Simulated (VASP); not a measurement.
# Si10C10Cl in VASP: a series of runs

Si10C10Cl is run at these levels: PBE+D4, LDA; tasks: single point.

Program: VASP 6.6.1. These are calculated values, not measurements. Logs are shortened: lines on timing, memory, paths and dates and some standing lists are left out, and cuts for length are marked.

## Step 1: The cell of the first run

The cell holds a slab with vacuum, 42 atoms: a = 6.166 Å, b = 8.720 Å, c = 21.666 Å, α = 90.00°, β = 90.00°, γ = 90.00°.

## Step 2: Single point, PBE+D4

Input file INCAR:

```
PREC = Accurate
ENCUT = 520
EDIFF = 1E-6
ISMEAR = 0
SIGMA = 0.03
LREAL = Auto
LASPH = T
NELM = 120
ALGO = Normal
ISIF = 2
LWAVE = F
LCHARG = T
GGA = PE
IVDW = 13
LELF = T
LVHAR = T
NBANDS = 114
GGA_COMPAT = F
NELMDL = -8
```

Input file KPOINTS:

```
Automatic mesh
0
Gamma
  3 2 1
```

Input file POSCAR:

```
Si10C10Cl
1.0
    6.1659711319      0.0000000000      0.0000000000
    0.0000000000      8.7200000000      0.0000000000
    0.0000000000      0.0000000000     21.6659711319
Si C Cl
20 20 2
Direct
    0.0000000000      0.0000000000      0.1153883200
    0.7500000000      0.2500000000      0.1865364200
    0.2500000000      0.2500000000      0.1865364200
    0.5000000000      0.0000000000      0.1153883200
    0.5005846900      0.0052138400      0.2567136200
    0.2522239200      0.2528773900      0.3315899300
    0.7485142600      0.2520034400      0.3323480900
    1.0000976000      0.0053042500      0.2566784800
    1.0026313800      0.0214563000      0.3883266500
    0.4988260300      0.0224623400      0.3888726000
    0.0000000000      0.5000000000      0.1153883200
    0.7500000000      0.7500000000      0.1865364200
    0.2500000000      0.7500000000      0.1865364200
    0.5000000000      0.5000000000      0.1153883200
    0.5018600200      0.5014138400      0.2580655200
    0.2515126500      0.7532237600      0.3257171600
    0.7509014700      0.7494154600      0.3305068900
    0.9980693400      0.5031199900      0.2564909600
    0.9888743600      0.5262229600      0.3890095700
    0.5097531900      0.5085570900      0.4015222200
    0.0000000000      0.3750000000      0.1865364200
    0.5000000000      0.3750000000      0.1865364200
    0.7500000000      0.1250000000      0.1153883200
    0.2500000000      0.1250000000      0.1153883200
    0.4990235100      0.3784369600      0.3310416900
    1.0016310000      0.3759833800      0.3295894700
    0.2503461800      0.1291077400      0.2582813200
    0.7502403200      0.1296431900      0.2586261600
    0.7514413000      0.1180786700      0.3989086000
    0.2499223000      0.1222878700      0.3980642200
    0.0000000000      0.8750000000      0.1865364200
    0.5000000000      0.8750000000      0.1865364200
    0.7500000000      0.6250000000      0.1153883200
    0.2500000000      0.6250000000      0.1153883200
    0.5009734400      0.8724232500      0.3281757900
    1.0010118900      0.8721478600      0.3275417500
    0.2502907500      0.6239461600      0.2576077000
    0.7494395600      0.6268928800      0.2578737600
    0.7491422900      0.6292500800      0.4007334700
    0.2512116800      0.6284156800      0.3988455200
    0.4915336100      0.3976806500      0.4856613600
    0.2441372000      0.7652171300      0.4617824200
```

Potentials or basis: VASP PAW PBE potentials, release 64 (Si, C, Cl).

The run is started by

```bash
cat potpaw_PBE.64/Si/POTCAR potpaw_PBE.64/C/POTCAR potpaw_PBE.64/Cl/POTCAR > POTCAR
mpirun -np 1 vasp_std > vasp.out
```

OUTCAR:

```text
PREC = Accurate
   ENCUT = 520
   EDIFF = 1E-6
   ISMEAR = 0
   LREAL = Auto
   LASPH = T
   NELM = 120
   ISIF = 2
   GGA = PE
   IVDW = 13
   NELMDL = -8

 ion  position               nearest neighbor table
   1  0.000  0.000  0.115-  31 1.89  24 1.89  23 1.89   8 3.06  13 3.08   3 3.08   2 3.08  12 3.08
                             4 3.08   4 3.08
   2  0.750  0.250  0.187-  28 1.88  23 1.89  21 1.89  22 1.89   5 3.04   8 3.04   1 3.08   4 3.08
                            11 3.08  14 3.08   3 3.08   3 3.08  18 3.08  15 3.09
   3  0.250  0.250  0.187-  27 1.88  24 1.89  21 1.89  22 1.89   8 3.04   5 3.04   1 3.08   4 3.08
                            11 3.08  14 3.08   2 3.08   2 3.08  18 3.10  15 3.10   6 3.14
   4  0.500  0.000  0.115-  32 1.89  24 1.89  23 1.89   5 3.06  13 3.08   3 3.08   2 3.08  12 3.08
                             1 3.08   1 3.08
   5  0.501  0.005  0.257-  28 1.88  27 1.88  32 1.90  35 1.93  10 2.87   2 3.04   3 3.04   4 3.06
                            16 3.07   8 3.08   8 3.09  12 3.10   6 3.10  13 3.11   7 3.11  17 3.15
   6  0.252  0.253  0.332-  30 1.84  25 1.87  26 1.88  27 1.92  10 2.81   9 2.82   7 3.06  15 3.10
                             5 3.10   7 3.11   8 3.12  20 3.13  18 3.14  19 3.14   3 3.14
   7  0.749  0.252  0.332-  29 1.86  25 1.89  26 1.90  28 1.92  10 2.81   9 2.82   6 3.06  20 3.07
                            19 3.07  15 3.10   6 3.11   5 3.11   8 3.12  18 3.14
   8  0.000  0.005  0.257-  27 1.88  28 1.88  31 1.90  36 1.92   9 2.86   3 3.04   2 3.04   1 3.06
                            16 3.08   5 3.08   5 3.09  13 3.10  12 3.11   6 3.12   7 3.12  17 3.15
   9  0.003  0.021  0.388-  30 1.77  29 1.78  36 1.85   6 2.82   7 2.82   8 2.86  10 3.06  17 3.10
                            10 3.11  16 3.11
  10  0.499  0.022  0.389-  30 1.78  29 1.78  35 1.86   7 2.81   6 2.81   5 2.87   9 3.06   9 3.11
                            17 3.11  16 3.12
  11  0.000  0.500  0.115-  21 1.89  33 1.89  34 1.89  18 3.06   2 3.08   3 3.08  12 3.08  13 3.08
                            14 3.08  14 3.08
  12  0.750  0.750  0.187-  38 1.88  33 1.89  31 1.89  32 1.89  18 3.04  15 3.07  11 3.08  14 3.08
                             1 3.08   4 3.08  13 3.08  13 3.08   5 3.10   8 3.11  17 3.12
  13  0.250  0.750  0.187-  34 1.89  32 1.89  31 1.89  37 1.89  16 3.02  18 3.06  11 3.08  14 3.08
                             1 3.08   4 3.08  12 3.08  12 3.08  15 3.08   8 3.10   5 3.11
  14  0.500  0.500  0.115-  22 1.89  33 1.89  34 1.89  13 3.08   2 3.08   3 3.08  12 3.08  11 3.08
                            11 3.08  15 3.09
  15  0.502  0.501  0.258-  38 1.88  37 1.88  22 1.90  25 1.91  16 3.06  18 3.06  12 3.07  17 3.08
                            13 3.08   2 3.09  14 3.09   6 3.10   3 3.10   7 3.10  18 3.11  20 3.11
  16  0.252  0.753  0.326-  37 1.86  35 1.86  36 1.86  40 1.92  19 2.90  13 3.02  15 3.06   5 3.07
[... 14 lines left out ...]
  26  0.002  0.376  0.330-  19 1.84   6 1.88   7 1.90  18 1.93
  27  0.250  0.129  0.258-   3 1.88   8 1.88   5 1.88   6 1.92
  28  0.750  0.130  0.259-   2 1.88   5 1.88   8 1.88   7 1.92
  29  0.751  0.118  0.399-   9 1.78  10 1.78   7 1.86
  30  0.250  0.122  0.398-   9 1.77  10 1.78   6 1.84
  31  0.000  0.875  0.187-   1 1.89  12 1.89  13 1.89   8 1.90
  32  0.500  0.875  0.187-   4 1.89  12 1.89  13 1.89   5 1.90
  33  0.750  0.625  0.115-  12 1.89  11 1.89  14 1.89
  34  0.250  0.625  0.115-  13 1.89  11 1.89  14 1.89
  35  0.501  0.872  0.328-  10 1.86  16 1.86  17 1.88   5 1.93
  36  0.001  0.872  0.328-   9 1.85  16 1.86  17 1.88   8 1.92
  37  0.250  0.624  0.258-  16 1.86  18 1.88  15 1.88  13 1.89
  38  0.749  0.627  0.258-  18 1.88  15 1.88  12 1.88  17 1.90
  39  0.749  0.629  0.401-  19 1.75  20 1.81  17 1.85
  40  0.251  0.628  0.399-  42 1.81  19 1.86  20 1.91  16 1.92
  41  0.492  0.398  0.486-  20 2.07
  42  0.244  0.765  0.462-  40 1.81

  LATTYP: Found a simple orthorhombic cell.
 ALAT       =     6.1659711319
 B/A-ratio  =     1.4142135624
 C/A-ratio  =     3.5137970432

  Lattice vectors:

 A1 = (   6.1659711319,   0.0000000000,   0.0000000000)
 A2 = (   0.0000000000,   8.7200000000,   0.0000000000)
 A3 = (   0.0000000000,   0.0000000000,  21.6659711319)

Analysis of symmetry for initial positions (statically):
=====================================================================
 Subroutine PRICEL returns:
 Original cell was already a primitive cell.

 Routine SETGRP: Setting up the symmetry group for a
 simple orthorhombic supercell.

 Subroutine GETGRP returns: Found  1 space group operations
 (whereof  1 operations were pure point group operations)
 out of a pool of  8 trial point group operations.

The static configuration has the point symmetry C_1 .

Analysis of symmetry for dynamics (positions and initial velocities):
=====================================================================
 Subroutine PRICEL returns:
 Original cell was already a primitive cell.
[... 126 lines left out ...]

  Cartesian coordinates                     Fractional coordinates (reciprocal lattice)
     0.054060151  0.000000000  0.000000000     0.333333333  0.000000000  0.000000000
     0.000000000  0.057339450  0.000000000     0.000000000  0.500000000  0.000000000
     0.000000000  0.000000000  0.046155328     0.000000000  0.000000000  1.000000000

  Length of vectors
     0.054060151  0.057339450  0.046155328

  Shift w.r.t. Gamma in fractional coordinates (k-lattice)
     0.000000000  0.000000000  0.000000000

 Subroutine IBZKPT returns following result:
 ===========================================

 Found      4 irreducible k-points:

 Following reciprocal coordinates:
            Coordinates               Weight
  0.000000  0.000000  0.000000      1.000000
  0.333333  0.000000  0.000000      2.000000
  0.000000  0.500000  0.000000      1.000000
  0.333333  0.500000  0.000000      2.000000
   k-points           NKPTS =      4   k-points in BZ     NKDIM =      4   number of bands    NBANDS=    114
   number of dos      NEDOS =    301   number of ions     NIONS =     42
   total plane-waves  NPLWV = 544320
   dimension x,y,z NGX =    48 NGY =   70 NGZ =  162
   dimension x,y,z NGXF=    96 NGYF=  140 NGZF=  324
   ions per type =              20  20   2
   NGX,Y,Z   is equivalent  to a cutoff of  12.94, 13.35, 12.43 a.u.
   NGXF,Y,Z  is equivalent  to a cutoff of  25.88, 26.69, 24.86 a.u.
 SYSTEM =  unknown system
   PREC   = accura    normal or accurate (medium, high low for compatibility)
   ISTART =      0    job   : 0-new  1-cont  2-samecut
   ICHARG =      2    charge: 1-file 2-atom 10-const
   ISPIN  =      1    spin polarized calculation?
   LNONCOLLINEAR =      F non collinear calculations
   LSORBIT =      F    spin-orbit coupling
   LASPH  =      T    aspherical Exc in radial PAW
   ENCUT  =  520.0 eV  38.22 Ry    6.18 a.u.  11.46 16.21 40.28*2*pi/ulx,y,z
   NELM   =    120;   NELMIN=  2; NELMDL= -8     # of ELM steps
   EDIFF  = 0.1E-05   stopping-criterion for ELM
   LREAL  =      T    real-space projection
   EDIFFG = 0.1E-04   stopping-criterion for IOM
   NSW    =      0    number of steps for IOM
   IBRION =     -1    ionic relax: 0-MD 1-quasi-New 2-CG
   NFREE  =      0    steps in history (QN), initial steepest desc. (CG)
   ISIF   =      2    stress and relaxation
   ISYM   =      2    0-nonsym 1-usesym 2-fastsym
   POTIM  = 0.5000    time-step for ionic-motion
   TEBEG  =    0.0;   TEEND  =   0.0 temperature during run
   PSTRESS=    0.0 pullay stress
   NELECT =     174.0000    total number of electrons
   NUPDOWN=      -1.0000    fix difference up-down
   EMIN   =  10.00;   EMAX   =-10.00  energy-range for DOS
   EFERMI =   0.00;   METHOD = LEGACY
   ISMEAR =     0;   SIGMA  =   0.03  broadening in eV -4-tet -1-fermi 0-gaus
   EFERMI_NEDOS =   21; number of points for ismear=-14 and -15
   IALGO  =     38    algorithm
   IMIX   =      4    mixing-type and parameters
     AMIX     =   0.40;   BMIX     =  1.00
     AMIX_MAG =   1.60;   BMIX_MAG =  1.00
  volume/ion in A,a.u.               =      27.74       187.17
  Fermi-wavevector in a.u.,A,eV,Ry     =   0.868612  1.641439 10.265418  0.754487
  Thomas-Fermi vector in A             =   1.987316
   LORBIT       =      0    0 simple, 1 ext, 2 COOP (PROOUT), +10 PAW based schemes
   GGA     = PE    functional components
   LHFCALC =     F    Hartree Fock is set to
   AEXX    =    0.0000 exact exchange contribution
   IVDW    =    13    specifies the selected vdW correction
   LEPSILON=     F    determine dielectric tensor
   LRPA    =     F    only Hartree local field effects (RPA)
 non-spin polarized calculation
 Gauss-broadening in eV      SIGMA  =   0.03
  energy-cutoff  :      520.00
  volume of cell :     1164.92
 maximum number of plane-waves:     31480
 NGX is ok and might be reduce to    48
   NGX = 23   NGY = 33   NGZ = 81

 number of electron     173.9999988 magnetization

 Free energy of the ion-electron system (eV)
  ---------------------------------------------------
  ext. energy  EPLUGINS =         0.00000000
  ---------------------------------------------------
  free energy    TOTEN  =      -286.17073880 eV

  energy without entropy =     -286.16439395  energy(sigma->0) =     -286.16756638

 E-fermi :   0.1521     XC(G=0):  -5.2025

 val. band max:        0.1516360142   @ k =   0.0000   0.5000   0.0000
 cond. band min:       0.3661242184   @ k =   0.0000   0.5000   0.0000
 fundamental gap:      0.2144882042
 Fermi energy:         0.1520956486

 k-point     1 :       0.0000    0.0000    0.0000
  band No.  band energies     occupation
      1     -17.3686      2.00000
      2     -15.7311      2.00000
      3     -15.4438      2.00000
      4     -14.4082      2.00000
      5     -14.2428      2.00000
      6     -14.0976      2.00000
[... 397 lines left out ...]
     98       3.4298      0.00000
     99       3.6193      0.00000
 [bands above 99 left out]

------------------------ aborting loop because EDIFF is reached ----------------------------------------

  DFT-D4 for vdW energy calculation

  Edisp (eV):  -10.98128

  FORCE on cell =-STRESS in cart. coord.  units (eV):
  Direction    XX          YY          ZZ          XY          YZ          ZX
  --------------------------------------------------------------------------------------
  -------------------------------------------------------------------------------------
  Total      -3.26962   -12.44597    -6.21273     0.24586    -6.60560     0.00274
  in kB      -4.49689   -17.11762    -8.54471     0.33814    -9.08504     0.00377
  external pressure =      -10.05 kB  Pullay stress =        0.00 kB

 VOLUME and BASIS-vectors are now :
 -----------------------------------------------------------------------------
  energy-cutoff  :      520.00
  volume of cell :     1164.92
      direct lattice vectors                 reciprocal lattice vectors
     6.165971132  0.000000000  0.000000000     0.162180454  0.000000000  0.000000000
     0.000000000  8.720000000  0.000000000     0.000000000  0.114678899  0.000000000
     0.000000000  0.000000000 21.665971132     0.000000000  0.000000000  0.046155328

 POSITION                                       TOTAL-FORCE (eV/Angst)
 -----------------------------------------------------------------------------------
      0.00000      0.00000      2.50000         0.005670      2.809038      1.394209
      4.62448      2.18000      4.04149        -0.037433     -0.217515     -0.731588
      1.54149      2.18000      4.04149         0.051421     -0.211905     -0.732449
      3.08299      0.00000      2.50000        -0.001862      2.818833      1.395298
      3.08659      0.04546      5.56195         0.001426      0.008653      0.057973
      1.55521      2.20509      7.18422        -0.000826      0.016434      0.011676
[... 34 lines left out ...]
      3.03078      3.46778     10.52233         0.002480      0.024724     -0.054314
      1.50534      6.67269     10.00496         0.000787     -0.050951     -0.062087
 -----------------------------------------------------------------------------------
    total drift:                               -0.012721      0.001200     -0.007435

  FREE ENERGIE OF THE ION-ELECTRON SYSTEM (eV)
  ---------------------------------------------------
  free  energy   TOTEN  =      -297.1520174454 eV

  energy  without entropy=     -297.1456725963  energy(sigma->0) =     -297.14884502
```

Run time: 52 min. Hardware: 1 thread of Intel Xeon 8259CL, shared host; peak memory 1.2 GiB.

Results:

- Free energy: -297.1520 eV
- Largest force: 3.313 eV/Å
- Band gap on the k mesh: zero (filled and empty bands touch)
- Dispersion energy per atom: -0.261 eV

Forces on the atoms (eV/Å):
```
Si   0.006  2.809  1.394
Si  -0.037 -0.218 -0.732
Si   0.051 -0.212 -0.732
Si  -0.002  2.819  1.395
Si   0.001  0.009  0.058
Si  -0.001  0.016  0.012
Si   0.000  0.009  0.018
Si  -0.002  0.009  0.059
Si  -0.001  0.007 -0.005
Si   0.002  0.006 -0.007
Si  -0.019  2.953  1.467
Si  -0.035 -0.389 -0.753
Si   0.017 -0.404 -0.947
Si   0.038  2.946  1.514
Si  -0.001  0.009  0.069
Si   0.003  0.001 -0.001
Si   0.002  0.002  0.014
Si  -0.001  0.006  0.059
Si   0.014  0.014 -0.003
Si  -0.006 -0.008  0.057
C   -0.019 -0.865 -0.342
C    0.022 -0.801 -0.223
C    0.009 -1.823 -0.433
C   -0.017 -1.809 -0.455
C   -0.001 -0.013 -0.001
C    0.005 -0.018  0.011
C   -0.002 -0.012 -0.003
C    0.000 -0.016 -0.007
C    0.000 -0.009 -0.016
C   -0.001 -0.007 -0.013
C    0.007 -0.700 -0.222
C    0.003 -0.698 -0.204
C   -0.004 -1.830 -0.506
C   -0.014 -1.764 -0.462
C   -0.004 -0.015  0.013
C    0.001 -0.013  0.015
C    0.000 -0.001  0.001
C    0.001 -0.003 -0.005
C   -0.008 -0.001 -0.012
C   -0.007  0.040  0.045
Cl   0.002  0.025 -0.054
Cl   0.001 -0.051 -0.062
```

Levels at points of the mesh, in eV from the Fermi level:
| k point | band 84 | band 85 | band 86 | band 87 | band 88 | band 89 | band 90 | band 91 |
| --- | --- | --- | --- | --- | --- | --- | --- | --- |
| (0.00, 0.00, 0.00) | -0.55 | -0.46 | -0.15 | -0.04 | 0.00 | 0.33 | 0.47 | 0.60 |
| (0.00, 0.50, 0.00) | -0.49 | -0.38 | -0.10 | 0.00 | 0.21 | 0.26 | 0.78 | 0.94 |

Caveat: the k points lie up to 0.36 Å⁻¹ apart; there is no dipole correction, which matters where the two faces differ.

[end of part 1 of 2]

The gap in the log of VASP goes by the Fermi energy; the results here count the filled bands.